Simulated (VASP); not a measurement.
# Sn3SeS2 (P2_1/m) in VASP: single point with PBE

Aim: the single point of Sn3SeS2 with PBE.

Program: VASP 6.6.1. These are calculated values, not measurements. Logs are shortened: lines on timing, memory, paths and dates and some standing lists are left out, and cuts for length are marked.

### 1 The cell of the first run

Symmetry: P2_1/m, No. 11, monoclinic system. The conventional cell has a = 6.311 Å, b = 4.176 Å, c = 12.061 Å, α = 90.00°, β = 100.58°, γ = 90.00°. Sn (site symmetry m) has 2 Se at 2.73 to 3.83 Å and 4 S at 2.94 to 2.95 Å and 2 Sn at 3.74 Å within 3.9 Å. Sn (site symmetry m) has 3 S at 2.60 to 2.93 Å and 2 Se at 3.02 Å within 3.4 Å. Within 3.4 Å of Sn (site symmetry m) lie 3 S at 2.60 to 2.93 Å and 2 Se at 3.03 Å. Se (site symmetry m) has 5 Sn at 2.73 to 3.03 Å within 3.6 Å. Within 3.4 Å of S (site symmetry m) lie 5 Sn at 2.60 to 2.95 Å. Within 3.4 Å of S (site symmetry m) lie 5 Sn at 2.60 to 2.94 Å.

### 2 Single point, PBE

INCAR reads:

```
PREC = Accurate
ENCUT = 500
EDIFF = 1E-6
ISMEAR = 0
SIGMA = 0.1
LREAL = False
LASPH = True
NELM = 120
ALGO = Normal
ISIF = 2
LWAVE = False
LCHARG = False
GGA = PE
NBANDS = 72
GGA_COMPAT = False
```

KPOINTS reads:

```
regular mesh
0
Gamma
  4 2 1
```

POSCAR reads:

```
Sn3SeS2
1.0
    0.0000000000     -4.1763206873      0.0000000000
   -6.3110698813      0.0000000000     -0.0027185771
    2.2196123716      0.0000000000    -11.8547215937
Sn Se S
6 2 4
Direct
    0.7500000000      0.5552379587      0.2880713751
    0.7500000000      0.8696642474      0.6165284352
    0.7500000000      0.2189982564      0.9646007720
    0.2500000000      0.1303357526      0.3834715648
    0.2500000000      0.4447620413      0.7119286249
    0.2500000000      0.7810017436      0.0353992280
    0.7500000000      0.9387087762      0.2132475655
    0.2500000000      0.0612912238      0.7867524345
    0.7500000000      0.2435013800      0.5546753007
    0.7500000000      0.5727726954      0.8827175351
    0.2500000000      0.7564986200      0.4453246993
    0.2500000000      0.4272273046      0.1172824649
```

Potentials or basis: VASP PAW PBE potentials, release 64 (Sn_d, Se, S).

Run with:

```bash
$ cat potpaw_PBE.64/Sn_d/POTCAR potpaw_PBE.64/Se/POTCAR potpaw_PBE.64/S/POTCAR > POTCAR
$ mpirun -np 1 vasp_std > vasp.out
```

OUTCAR:

```text
PREC = Accurate
   ENCUT = 500
   EDIFF = 1E-6
   ISMEAR = 0
   LREAL = False
   LASPH = True
   NELM = 120
   ISIF = 2
   GGA = PE

 ion  position               nearest neighbor table
   1  0.750  0.555  0.288-   7 2.73  12 2.94  12 2.94  11 2.95  11 2.95   4 3.74   4 3.74
   2  0.750  0.870  0.617-   9 2.60  11 2.93  11 2.93   8 3.02   8 3.02   5 3.74   5 3.74
   3  0.750  0.219  0.965-  10 2.60  12 2.93  12 2.93   8 3.03   8 3.03   6 3.69   6 3.69
   4  0.250  0.130  0.383-  11 2.60   9 2.93   9 2.93   7 3.02   7 3.02   1 3.74   1 3.74
   5  0.250  0.445  0.712-   8 2.73  10 2.94  10 2.94   9 2.95   9 2.95   2 3.74   2 3.74
   6  0.250  0.781  0.035-  12 2.60  10 2.93  10 2.93   7 3.03   7 3.03   3 3.69   3 3.69
   7  0.750  0.939  0.213-   1 2.73   4 3.02   4 3.02   6 3.03   6 3.03
   8  0.250  0.061  0.787-   5 2.73   2 3.02   2 3.02   3 3.03   3 3.03
   9  0.750  0.244  0.555-   2 2.60   4 2.93   4 2.93   5 2.95   5 2.95
  10  0.750  0.573  0.883-   3 2.60   6 2.93   6 2.93   5 2.94   5 2.94
  11  0.250  0.756  0.445-   4 2.60   2 2.93   2 2.93   1 2.95   1 2.95
  12  0.250  0.427  0.117-   6 2.60   3 2.93   3 2.93   1 2.94   1 2.94

  LATTYP: Found a simple monoclinic cell.
 ALAT       =     6.3110704668
 B/A-ratio  =     0.6617452157
 C/A-ratio  =     1.9110427797
 COS(beta)  =    -0.1836129643

  Lattice vectors:

 A1 = (  -6.3110698813,   0.0000000000,  -0.0027185771)
 A2 = (   0.0000000000,   4.1763206873,   0.0000000000)
 A3 = (   2.2196123716,   0.0000000000, -11.8547215937)

Analysis of symmetry for initial positions (statically):
=====================================================================
 Subroutine PRICEL returns:
 Original cell was already a primitive cell.

 Routine SETGRP: Setting up the symmetry group for a
 simple monoclinic supercell.

 Subroutine GETGRP returns: Found  4 space group operations
 (whereof  2 operations were pure point group operations)
 out of a pool of  4 trial point group operations.

The static configuration has the point symmetry S_2 .
 The point group associated with its full space group is C_2h.

Analysis of symmetry for dynamics (positions and initial velocities):
=====================================================================
 Subroutine PRICEL returns:
 Original cell was already a primitive cell.

 Routine SETGRP: Setting up the symmetry group for a
 simple monoclinic supercell.

[... 115 lines left out ...]
   TEBEG  =    0.0;   TEEND  =   0.0 temperature during run
   PSTRESS=    0.0 pullay stress
   NELECT =     120.0000    total number of electrons
   NUPDOWN=      -1.0000    fix difference up-down
   EMIN   =  10.00;   EMAX   =-10.00  energy-range for DOS
   EFERMI =   0.00;   METHOD = LEGACY
   ISMEAR =     0;   SIGMA  =   0.10  broadening in eV -4-tet -1-fermi 0-gaus
   EFERMI_NEDOS =   21; number of points for ismear=-14 and -15
   IALGO  =     38    algorithm
   IMIX   =      4    mixing-type and parameters
     AMIX     =   0.40;   BMIX     =  1.00
     AMIX_MAG =   1.60;   BMIX_MAG =  1.00
  volume/ion in A,a.u.               =      26.04       175.73
  Fermi-wavevector in a.u.,A,eV,Ry     =   1.189947  2.248673 19.265484  1.415973
  Thomas-Fermi vector in A             =   2.326043
   LORBIT       =      0    0 simple, 1 ext, 2 COOP (PROOUT), +10 PAW based schemes
   GGA     = PE    functional components
   LHFCALC =     F    Hartree Fock is set to
   AEXX    =    0.0000 exact exchange contribution
   IVDW    =     0    specifies the selected vdW correction
   LEPSILON=     F    determine dielectric tensor
   LRPA    =     F    only Hartree local field effects (RPA)
 non-spin polarized calculation
 Gauss-broadening in eV      SIGMA  =   0.10
  energy-cutoff  :      500.00
  volume of cell :      312.48
 maximum number of plane-waves:      7970
   NGX = 15   NGY = 23   NGZ = 43

 number of electron     119.9999969 magnetization

 Free energy of the ion-electron system (eV)
  ---------------------------------------------------
  ext. energy  EPLUGINS =         0.00000000
  ---------------------------------------------------
  free energy    TOTEN  =       -51.50974533 eV

  energy without entropy =      -51.50974533  energy(sigma->0) =      -51.50974533

 E-fermi :   5.8059     XC(G=0):  -9.6043

 val. band max:        5.3683607039   @ k =   0.0000   0.5000   0.0000
 cond. band min:       6.3825816237   @ k =   0.0000   0.5000   0.0000
 fundamental gap:      1.0142209198
 Fermi energy:         5.8059208642

 k-point     1 :       0.0000    0.0000    0.0000
  band No.  band energies     occupation
      1     -15.8507      2.00000
      2     -15.8507      2.00000
      3     -15.8418      2.00000
      4     -15.8418      2.00000
      5     -15.8048      2.00000
      6     -15.8036      2.00000
[... 439 lines left out ...]
     71       9.4922      0.00000
     72       9.4983      0.00000

------------------------ aborting loop because EDIFF is reached ----------------------------------------

  FORCE on cell =-STRESS in cart. coord.  units (eV):
  Direction    XX          YY          ZZ          XY          YZ          ZX
  --------------------------------------------------------------------------------------
  -------------------------------------------------------------------------------------
  Total        1.4788313     -0.2173008     -0.4101947      0.0000000      0.0000000      0.8341238
  in kB        7.5823881     -1.1141629     -2.1031845      0.0000000      0.0000000      4.2767895
  external PRESSURE =       1.4550136 kB  Pullay stress =       0.0000000 kB

 VOLUME and BASIS-vectors are now :
 -----------------------------------------------------------------------------
  energy-cutoff  :      500.00
  volume of cell :      312.48
      direct lattice vectors                 reciprocal lattice vectors
     0.000000000 -4.176320687  0.000000000     0.000000000 -0.239445214  0.000000000
    -6.311069881  0.000000000 -0.002718577    -0.158438961  0.000000000 -0.029665233
     2.219612372  0.000000000-11.854721594     0.000036334  0.000000000 -0.084347772

 POSITION                                       TOTAL-FORCE (eV/Angst)
 -----------------------------------------------------------------------------------
     -2.86474     -3.13224     -3.41652        -0.038945      0.000000      0.008309
     -4.12006     -3.13224     -7.31114        -0.024902      0.000000      0.029420
      0.75893     -3.13224    -11.43567        -0.048456      0.000000      0.019483
      0.02860     -1.04408     -4.54630         0.024902     -0.000000     -0.029420
     -1.22672     -1.04408     -8.44092         0.038945     -0.000000     -0.008309
     -4.85038     -1.04408     -0.42177         0.048456     -0.000000     -0.019483
     -5.45093     -3.13224     -2.53054         0.138290      0.000000      0.001828
      1.35947     -1.04408     -9.32690        -0.138290      0.000000     -0.001828
     -0.30559     -3.13224     -6.57618         0.139621      0.000000     -0.031639
     -1.65552     -3.13224    -10.46593         0.027719      0.000000     -0.023358
     -3.78587     -1.04408     -5.28126        -0.139621      0.000000      0.031639
     -2.43594     -1.04408     -1.39151        -0.027719      0.000000      0.023358
 -----------------------------------------------------------------------------------
    total drift:                                0.000000     -0.000000     -0.000000

  FREE ENERGIE OF THE ION-ELECTRON SYSTEM (eV)
  ---------------------------------------------------
  free  energy   TOTEN  =       -51.5097453297 eV

  energy  without entropy=      -51.5097453296  energy(sigma->0) =      -51.50974533
```

It took 2.9 min on 1 thread of Intel Xeon 8481C, shared host; peak memory 0.37 GiB.

What came out:

- Free energy: -51.5097 eV
- Pressure: 0.1 GPa
- Largest force: 0.143 eV/Å
- Band gap on the k mesh: 1.01 eV

Forces in eV/Å, atoms in the order of the input:
```
Sn  -0.039  0.000  0.008
Sn  -0.025  0.000  0.029
Sn  -0.048  0.000  0.019
Sn   0.025  0.000 -0.029
Sn   0.039  0.000 -0.008
Sn   0.048  0.000 -0.019
Se   0.138  0.000  0.002
Se  -0.138  0.000 -0.002
S    0.140  0.000 -0.032
S    0.028  0.000 -0.023
S   -0.140  0.000  0.032
S   -0.028  0.000  0.023
```

Caveat: the k points lie up to 0.53 Å⁻¹ apart; spin-orbit coupling is left out, which moves the levels of the heavy elements. A k mesh can miss the band edges.
